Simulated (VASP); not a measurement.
The system is NaI.

```xyz
4
Lattice="-2.2145 2.2145 8.3638 2.2145 -2.2145 8.3638 2.2145 2.2145 -8.3638" Properties=species:S:1:pos:R:3 pbc="T T T"
I     0.0000    0.0000    0.0000
I     0.0000    2.2145    4.1819
Na    0.0000    0.0000    8.3638
Na    2.2145    0.0000    4.1819
```

Base run:

- Program: VASP 6.6.1
- Functional: PBE
- Dispersion: D2
- Potentials or basis: VASP PAW PBE potentials, release 64 (I, Na_pv)
- Cutoff: 520 eV
- k mesh: 6 × 6 × 6
- Occupations: gaussian, width 0.02 eV
- Spin: no spin polarisation

Its results: band gap on the k mesh 3.09 eV (least direct gap 3.13 eV); pressure -0.6 GPa.

Q: The run is repeated on the same cell with these changes: dispersion from D2 to TS. What comes out?

A: Band gap on the k mesh 3.09 eV (least direct gap 3.13 eV); pressure -2.3 GPa.

Caveats: spin-orbit coupling is left out, which moves the levels of the heavy elements.

A k mesh can miss the band edges.

Time and hardware: of two timed runs behind this (inputs of 4 atoms), the shorter needed 4.2 min of wall time and the longer 5.5 min, on one MPI rank of Intel Xeon Platinum 8488C (Sapphire Rapids). For example: PBE+D2 single point, 4.2 min. The hosts were shared, so the times are rough.
